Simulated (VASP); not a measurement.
# SiO2 in VASP: further runs

Runs on SiO2. Level: PBE. Tasks: relaxation of cell and atoms, single point.

Program: VASP 6.6.1. These are calculated values, not measurements. Logs are shortened: lines on timing, memory, paths and dates and some standing lists are left out, and cuts for length are marked.

**1. The cell of the first run**

It takes space group I4/mmm (No. 139, tetragonal). Conventional cell: a = 8.915 Å, b = 8.915 Å, c = 5.226 Å, α = 90.00°, β = 90.00°, γ = 90.00°. Within 2.1 Å of Si (site symmetry m2m) lie 4 O at 1.60 to 1.61 Å. Within 2.1 Å of O (site symmetry 2/m) lie 2 Si at 1.60 Å. Within 2.1 Å of O (site symmetry m2m) lie 2 Si at 1.61 Å.

**2. Relaxation of cell and atoms, PBE, target pressure 4 GPa, at which the enthalpy is minimised**

INCAR reads:

```
SYSTEM = SiO2
ALGO     = Normal         ! electronic algorithm
EDIFF    = 1E-6           ! SCF threshold, eV
EDIFFG   = -0.008         ! ionic threshold
ENCUT    = 600            ! plane-wave cutoff, eV
GGA      = PE             ! functional
IBRION   = 2              ! ionic algorithm
ISIF     = 3              ! what is computed and relaxed
ISMEAR   = 0              ! smearing method
LASPH    = .True.         ! aspherical terms in the spheres
LCHARG   = .False.        ! write CHGCAR
LREAL    = .False.        ! projectors in reciprocal space
LWAVE    = .False.        ! write WAVECAR
NELM     = 100            ! most SCF steps
NSW      = 70             ! ionic steps
PREC     = Accurate       ! precision mode
PSTRESS  = 40.0         
SIGMA    = 0.02           ! smearing width, eV
```

KPOINTS reads:

```
k-points
0
Gamma
  6 6 6
  0 0 0
```

POSCAR reads:

```
SiO2
1.0
   -4.4576554987      4.4576554987      2.6127694071
    4.4576554987     -4.4576554987      2.6127694071
    4.4576554987      4.4576554987     -2.6127694071
Si O
4 8
Direct
    0.1770115709      0.1770115709      0.3540231419
    0.8229884291      0.1770115709      0.0000000000
    0.1770115709      0.8229884291      0.0000000000
    0.8229884291      0.8229884291      0.6459768581
    0.5000000000      0.5000000000      0.5000000000
    0.0000000000      0.5000000000      0.0000000000
    0.5000000000      0.0000000000      0.0000000000
    0.0000000000      0.0000000000      0.5000000000
    0.0000000000      0.2100489440      0.2100489440
    0.7899510560      0.0000000000      0.7899510560
    0.2100489440      0.0000000000      0.2100489440
    0.0000000000      0.7899510560      0.7899510560
```

Potentials or basis: VASP PAW PBE potentials, release 64 (Si, O).

Run with:

```console
cat potpaw_PBE.64/Si/POTCAR potpaw_PBE.64/O/POTCAR > POTCAR
mpirun -np 1 vasp_std > vasp.out
```

OUTCAR:

```text
SYSTEM = SiO2
   EDIFF = 1E-6
   EDIFFG = -0.008
   ENCUT = 600
   GGA = PE
   IBRION = 2
   ISIF = 3
   ISMEAR = 0
   LASPH = .True.
   LREAL = .False.
   NELM = 100
   NSW = 70
   PREC = Accurate
   PSTRESS = 40.0

 ion  position               nearest neighbor table
   1  0.177  0.177  0.354-   8 1.60   5 1.60   9 1.61  11 1.61
   2  0.823  0.177  0.000-   6 1.60   7 1.60   9 1.61  10 1.61
   3  0.177  0.823  0.000-   6 1.60   7 1.60  11 1.61  12 1.61
   4  0.823  0.823  0.646-   8 1.60   5 1.60  10 1.61  12 1.61
   5  0.500  0.500  0.500-   1 1.60   4 1.60
   6  0.000  0.500  0.000-   2 1.60   3 1.60
   7  0.500  0.000  0.000-   2 1.60   3 1.60
   8  0.000  0.000  0.500-   1 1.60   4 1.60
   9  0.000  0.210  0.210-   2 1.61   1 1.61
  10  0.790  0.000  0.790-   2 1.61   4 1.61
  11  0.210  0.000  0.210-   3 1.61   1 1.61
  12  0.000  0.790  0.790-   3 1.61   4 1.61

  LATTYP: Found a body centered tetragonal cell.
 ALAT       =     8.9153109974
 C/A-ratio  =     0.5861308501

  Lattice vectors:

 A1 = (  -4.4576554987,   4.4576554987,   2.6127694071)
 A2 = (   4.4576554987,  -4.4576554987,   2.6127694071)
 A3 = (   4.4576554987,   4.4576554987,  -2.6127694071)

Analysis of symmetry for initial positions (statically):
=====================================================================
 Subroutine PRICEL returns:
 Original cell was already a primitive cell.

 Routine SETGRP: Setting up the symmetry group for a
 body centered tetragonal supercell.

 Subroutine GETGRP returns: Found 16 space group operations
 (whereof 16 operations were pure point group operations)
 out of a pool of 16 trial point group operations.

The static configuration has the point symmetry D_4h.

Analysis of symmetry for dynamics (positions and initial velocities):
=====================================================================
 Subroutine PRICEL returns:
 Original cell was already a primitive cell.

 Routine SETGRP: Setting up the symmetry group for a
 body centered tetragonal supercell.

 Subroutine GETGRP returns: Found 16 space group operations
 (whereof 16 operations were pure point group operations)
 out of a pool of 16 trial point group operations.

The dynamic configuration has the point symmetry D_4h.

 Subroutine INISYM returns: Found 16 space group operations
 (whereof 16 operations are pure point group operations),
 and found     1 'primitive' translations

----------------------------------------------------------------------------------------

                                     Primitive cell

  volume of cell :     207.6702

  direct lattice vectors                    reciprocal lattice vectors
    -4.457655499  4.457655499  2.612769407     0.000000000  0.112166586  0.191367826
     4.457655499 -4.457655499  2.612769407     0.112166586  0.000000000  0.191367826
     4.457655499  4.457655499 -2.612769407     0.112166586  0.112166586  0.000000000

  length of vectors
     6.824071297  6.824071297  6.824071297     0.221817465  0.221817465  0.158627508

  position of ions in fractional coordinates (direct lattice)
     0.177011571  0.177011571  0.354023142
     0.822988429  0.177011571  0.000000000
     0.177011571  0.822988429  0.000000000
     0.822988429  0.822988429  0.645976858
     0.500000000  0.500000000  0.500000000
     0.000000000  0.500000000  0.000000000
     0.500000000  0.000000000  0.000000000
     0.000000000  0.000000000  0.500000000
     0.000000000  0.210048944  0.210048944
     0.789951056  0.000000000  0.789951056
     0.210048944  0.000000000  0.210048944
     0.000000000  0.789951056  0.789951056

  ion indices of the primitive-cell ions
   primitive index   ion index
                 1           1
                 2           2
                 3           3
                 4           4
                 5           5
                 6           6
                 7           7
                 8           8
                 9           9
                10          10
                11          11
                12          12

----------------------------------------------------------------------------------------

 KPOINTS: k-points

Automatic generation of k-mesh.
 Grid dimensions read from file:
 generate k-points for:    6    6    6

 Generating k-lattice:

  Cartesian coordinates                     Fractional coordinates (reciprocal lattice)
     0.000000000  0.018694431  0.031894638     0.166666667 -0.000000000  0.000000000
     0.018694431  0.000000000  0.031894638    -0.000000000  0.166666667  0.000000000
     0.018694431  0.018694431  0.000000000     0.000000000  0.000000000  0.166666667

  Length of vectors
     0.036969577  0.036969577  0.026437918

  Shift w.r.t. Gamma in fractional coordinates (k-lattice)
     0.000000000  0.000000000  0.000000000

 Subroutine IBZKPT returns following result:
 ===========================================

 Found     30 irreducible k-points:

 Following reciprocal coordinates:
            Coordinates               Weight
  0.000000  0.000000  0.000000      1.000000
  0.166667 -0.000000  0.000000      8.000000
  0.333333  0.000000  0.000000      8.000000
  0.500000  0.000000  0.000000      4.000000
  0.166667  0.166667  0.000000      8.000000
  0.333333  0.166667  0.000000     16.000000
[... 16 lines left out ...]
 -0.333333 -0.333333  0.166667      8.000000
 -0.166667 -0.333333  0.166667      8.000000
 [... further k-points ...]
   k-points           NKPTS =     30   k-points in BZ     NKDIM =     30   number of bands    NBANDS=     39
   number of dos      NEDOS =    301   number of ions     NIONS =     12
   total plane-waves  NPLWV = 175616
   dimension x,y,z NGX =    56 NGY =   56 NGZ =   56
   dimension x,y,z NGXF=   112 NGYF=  112 NGZF=  112
   ions per type =               4   8
   NGX,Y,Z   is equivalent  to a cutoff of  13.64, 13.64, 13.64 a.u.
   NGXF,Y,Z  is equivalent  to a cutoff of  27.29, 27.29, 27.29 a.u.
 SYSTEM =  SiO2
   PREC   = accura    normal or accurate (medium, high low for compatibility)
   ISTART =      0    job   : 0-new  1-cont  2-samecut
   ICHARG =      2    charge: 1-file 2-atom 10-const
   ISPIN  =      1    spin polarized calculation?
   LNONCOLLINEAR =      F non collinear calculations
   LSORBIT =      F    spin-orbit coupling
   LASPH  =      T    aspherical Exc in radial PAW
   ENCUT  =  600.0 eV  44.10 Ry    6.64 a.u.  13.63 13.63 13.63*2*pi/ulx,y,z
   NELM   =    100;   NELMIN=  2; NELMDL= -5     # of ELM steps
   EDIFF  = 0.1E-05   stopping-criterion for ELM
   LREAL  =      F    real-space projection
   EDIFFG = -.8E-02   stopping-criterion for IOM
   NSW    =     70    number of steps for IOM
   IBRION =      2    ionic relax: 0-MD 1-quasi-New 2-CG
   NFREE  =      1    steps in history (QN), initial steepest desc. (CG)
   ISIF   =      3    stress and relaxation
   ISYM   =      2    0-nonsym 1-usesym 2-fastsym
   POTIM  = 0.5000    time-step for ionic-motion
   TEBEG  =    0.0;   TEEND  =   0.0 temperature during run
   PSTRESS=   40.0 pullay stress
   NELECT =      64.0000    total number of electrons
   NUPDOWN=      -1.0000    fix difference up-down
   EMIN   =  10.00;   EMAX   =-10.00  energy-range for DOS
   EFERMI =   0.00;   METHOD = LEGACY
   ISMEAR =     0;   SIGMA  =   0.02  broadening in eV -4-tet -1-fermi 0-gaus
   EFERMI_NEDOS =   21; number of points for ismear=-14 and -15
   IALGO  =     38    algorithm
   IMIX   =      4    mixing-type and parameters
     AMIX     =   0.40;   BMIX     =  1.00
     AMIX_MAG =   1.60;   BMIX_MAG =  1.00
  volume/ion in A,a.u.               =      17.31       116.79
  Fermi-wavevector in a.u.,A,eV,Ry     =   1.105801  2.089660 16.637134  1.222795
  Thomas-Fermi vector in A             =   2.242293
   LORBIT       =      0    0 simple, 1 ext, 2 COOP (PROOUT), +10 PAW based schemes
   GGA     = PE    functional components
   LHFCALC =     F    Hartree Fock is set to
   AEXX    =    0.0000 exact exchange contribution
   IVDW    =     0    specifies the selected vdW correction
   LEPSILON=     F    determine dielectric tensor
   LRPA    =     F    only Hartree local field effects (RPA)
 conjugate gradient relaxation of ions
 non-spin polarized calculation
 Gauss-broadening in eV      SIGMA  =   0.02
  energy-cutoff  :      600.00
  volume of cell :      207.67
 maximum number of plane-waves:      6990
 NGX is ok and might be reduce to    56
   NGX = 27   NGY = 27   NGZ = 27

--------------------------------------- Ionic step        1  -------------------------------------------

 number of electron      64.0000000 magnetization

 Free energy of the ion-electron system (eV)
  ---------------------------------------------------
  ext. energy  EPLUGINS =         0.00000000
  ---------------------------------------------------
  free energy    TOTEN  =       -94.80469604 eV

  energy without entropy =      -94.80469604  energy(sigma->0) =      -94.80469604

------------------------ aborting loop because EDIFF is reached ----------------------------------------

  FORCE on cell =-STRESS in cart. coord.  units (eV):
  Direction    XX          YY          ZZ          XY          YZ          ZX
  --------------------------------------------------------------------------------------
  -------------------------------------------------------------------------------------
  Total        5.3806154      5.3806154      5.5018253      0.0000000      0.0000000      0.0000000
  in kB       41.5115029     41.5115029     42.4466387      0.0000000      0.0000000      0.0000000
  external PRESSURE =       1.8232149 kB  Pullay stress =      40.0000000 kB
[... 127 lines left out ...]
  energy  without entropy=      -94.8190805670  energy(sigma->0) =      -94.81908057

  enthalpy is  TOTEN    =       -89.6216372035 eV   P V=        5.1974433635

[... ionic steps 4 to 8 ...]

--------------------------------------- Ionic step        9  -------------------------------------------

 number of electron      63.9999988 magnetization

------------------------ aborting loop because EDIFF is reached ----------------------------------------
[... 91 lines left out ...]
--------------------------------------- Ionic step       11  -------------------------------------------

 number of electron      63.9999989 magnetization

 Free energy of the ion-electron system (eV)
  ---------------------------------------------------
  ext. energy  EPLUGINS =         0.00000000
  ---------------------------------------------------
  free energy    TOTEN  =       -94.80501104 eV

  energy without entropy =      -94.80501104  energy(sigma->0) =      -94.80501104

 E-fermi :  -0.8602     XC(G=0):  -7.3699

 val. band max:       -0.9988009968   @ k =   0.0000   0.0000   0.0000
 cond. band min:       4.4304966186   @ k =   0.0000   0.0000   0.0000
 fundamental gap:      5.4292976155
 Fermi energy:        -0.8602013060

 k-point     1 :       0.0000    0.0000    0.0000
  band No.  band energies     occupation
      1     -20.5239      2.00000
      2     -19.6419      2.00000
      3     -19.1181      2.00000
      4     -19.1181      2.00000
      5     -18.4921      2.00000
      6     -18.4884      2.00000
[... 997 lines left out ...]
     38       8.5572      0.00000
     39       8.6886      0.00000

 [... further k-points ...]

------------------------ aborting loop because EDIFF is reached ----------------------------------------

  FORCE on cell =-STRESS in cart. coord.  units (eV):
  Direction    XX          YY          ZZ          XY          YZ          ZX
  --------------------------------------------------------------------------------------
  -------------------------------------------------------------------------------------
  Total        5.1517287      5.1517287      5.1474256      0.0000000      0.0000000      0.0000000
  in kB       39.7773741     39.7773741     39.7441485      0.0000000      0.0000000      0.0000000
  external PRESSURE =      -0.2337011 kB  Pullay stress =      40.0000000 kB
[... 31 lines left out ...]
  energy  without entropy=      -94.8050110394  energy(sigma->0) =      -94.80501104

  enthalpy is  TOTEN    =       -89.6244491147 eV   P V=        5.1805619247

 reached required accuracy - stopping structural energy minimisation
```

Wall time 50 min (1 thread of Intel Xeon 8259CL, shared host); peak memory 0.58 GiB.

Results:

| Property | Result |
| --- | --- |
| Free energy | -94.8050 eV |
| Relaxed volume | 17.29 Å³/atom |
| Relaxed cell | a = 6.814 Å, b = 6.814 Å, c = 6.814 Å, α = 98.52°, β = 98.52°, γ = 134.72° |
| Space group after relaxing (to 0.1 Å) | I4/mmm (No. 139) |
| Energy change on relaxing (the run minimises the enthalpy) | -0.0 meV/atom |
| Ionic steps | 11 |
| Pressure after relaxing | 4.0 GPa |
| Band gap on the k mesh | 5.43 eV |

Forces on the atoms (eV/Å):
```
Si   0.002  0.002  0.000
Si   0.002 -0.002  0.000
Si  -0.002  0.002  0.000
Si  -0.002 -0.002  0.000
O    0.000  0.000  0.000
O    0.000  0.000  0.000
O    0.000  0.000  0.000
O    0.000  0.000  0.000
O    0.002  0.000  0.000
O    0.000 -0.002  0.000
O    0.000  0.002  0.000
O   -0.002  0.000  0.000
```

Step by step:
| step | energy change (eV) | largest force (eV/Å) | pressure (GPa) | volume (Å³) |
| --- | --- | --- | --- | --- |
| 1 | 0.0000 | 0.1199 | 4.18 | 207.67 |
| 2 | -0.0164 | 0.0597 | 3.63 | 208.26 |
| 3 | -0.0144 | 0.0550 | 3.70 | 208.18 |
| 4 | -0.0110 | 0.0253 | 3.77 | 207.99 |
| 5 | -0.0044 | 0.1193 | 3.85 | 207.70 |
| 6 | 0.0057 | 0.0337 | 4.09 | 207.28 |
| 7 | 0.0032 | 0.0315 | 4.04 | 207.38 |
| 8 | 0.0013 | 0.0204 | 4.00 | 207.45 |
| 9 | -0.0012 | 0.0220 | 3.94 | 207.54 |
| 10 | 0.0003 | 0.0195 | 4.00 | 207.48 |
| 11 | -0.0003 | 0.0024 | 3.98 | 207.50 |

Final structure:
```yaml
crystal:
  lattice:
    - [-4.44708, 4.44708, 2.62312]
    - [4.44708, -4.44708, 2.62312]
    - [4.44708, 4.44708, -2.62312]
  atoms:
    - { symbol: Si, position: [0.17740, 0.17740, 0.35480] }
    - { symbol: Si, position: [0.82260, 0.17740, 0.00000] }
    - { symbol: Si, position: [0.17740, 0.82260, 0.00000] }
    - { symbol: Si, position: [0.82260, 0.82260, 0.64520] }
    - { symbol: O, position: [0.50000, 0.50000, 0.50000] }
    - { symbol: O, position: [0.00000, 0.50000, 0.00000] }
    - { symbol: O, position: [0.50000, 0.00000, 0.00000] }
    - { symbol: O, position: [0.00000, 0.00000, 0.50000] }
    - { symbol: O, position: [0.00000, 0.21183, 0.21183] }
    - { symbol: O, position: [0.78817, 0.00000, 0.78817] }
    - { symbol: O, position: [0.21183, 0.00000, 0.21183] }
    - { symbol: O, position: [0.00000, 0.78817, 0.78817] }
```

Caveat: the cell is relaxed towards a set pressure, so the run minimises the enthalpy, not the energy. A k mesh can miss the band edges.

**3. Single point, PBE**

This run uses another cell than the first one, of 17.70 Å³/atom.

INCAR reads:

```
SYSTEM = SiO2
ALGO     = Normal         ! electronic algorithm
EDIFF    = 1E-7           ! SCF threshold, eV
ENCUT    = 520            ! plane-wave cutoff, eV
GGA      = PE             ! functional
ISIF     = 2              ! what is computed and relaxed
ISMEAR   = 0              ! smearing method
LASPH    = .TRUE.         ! aspherical terms in the spheres
LCHARG   = .TRUE.         ! write CHGCAR
LELF     = .TRUE.         ! ELF
LREAL    = .FALSE.        ! projectors in reciprocal space
LVHAR    = .TRUE.       
LWAVE    = .FALSE.        ! write WAVECAR
NBANDS   = 44             ! bands
NELM     = 100            ! most SCF steps
PREC     = Accurate       ! precision mode
SIGMA    = 0.02           ! smearing width, eV
```

KPOINTS reads:

```
k-points
0
G
  6 6 6
  0 0 0
```

POSCAR: that of step 2 with these lines changed.

```diff
@@ -2,5 +2,5 @@
 1.0
-   -4.4576554987      4.4576554987      2.6127694071
-    4.4576554987     -4.4576554987      2.6127694071
-    4.4576554987      4.4576554987     -2.6127694071
+   -4.4908936093      4.4908936093      2.6322512892
+    4.4908936093     -4.4908936093      2.6322512892
+    4.4908936093      4.4908936093     -2.6322512892
 Si O
```

Potentials or basis: VASP PAW PBE potentials, release 64 (Si, O).

Run with:

```console
cat potpaw_PBE.64/Si/POTCAR potpaw_PBE.64/O/POTCAR > POTCAR
mpirun -np 1 vasp_std > vasp.out
```

Wall time 13 min (1 thread of Intel Xeon 8259CL, shared host); peak memory 0.5 GiB.

The run converged. Its results:

| Quantity | Value |
| --- | --- |
| Free energy | -94.8549 eV |
| Pressure | 1.0 GPa |
| Largest force | 0.031 eV/Å |
| Band gap on the k mesh | 5.38 eV |

Forces in eV/Å, atoms in the order of the input:
```
Si   0.022  0.022  0.000
Si   0.022 -0.022  0.000
Si  -0.022  0.022  0.000
Si  -0.022 -0.022  0.000
O    0.000  0.000  0.000
O    0.000  0.000  0.000
O    0.000  0.000  0.000
O    0.000  0.000  0.000
O   -0.011  0.000  0.000
O    0.000  0.011  0.000
O    0.000 -0.011  0.000
O    0.011  0.000  0.000
```

Levels at points of the mesh, in eV from the valence-band top:
```tsv
k point	band 29	band 30	band 31	band 32	band 33	band 34	band 35	band 36
(0.00, 0.00, 0.00)	-0.84	-0.67	-0.02	0.00	5.38	8.29	8.45	8.69
(0.50, 0.00, 0.00)	-1.08	-0.75	-0.57	-0.27	7.55	7.69	8.60	8.77
(0.50, 0.50, 0.00)	-0.44	-0.40	-0.38	-0.25	6.52	6.92	8.54	8.80
(0.50, 0.50, 0.50)	-0.99	-0.20	0.00	0.00	7.50	7.50	7.56	8.04
```

(Continued in part 2 of 2.)
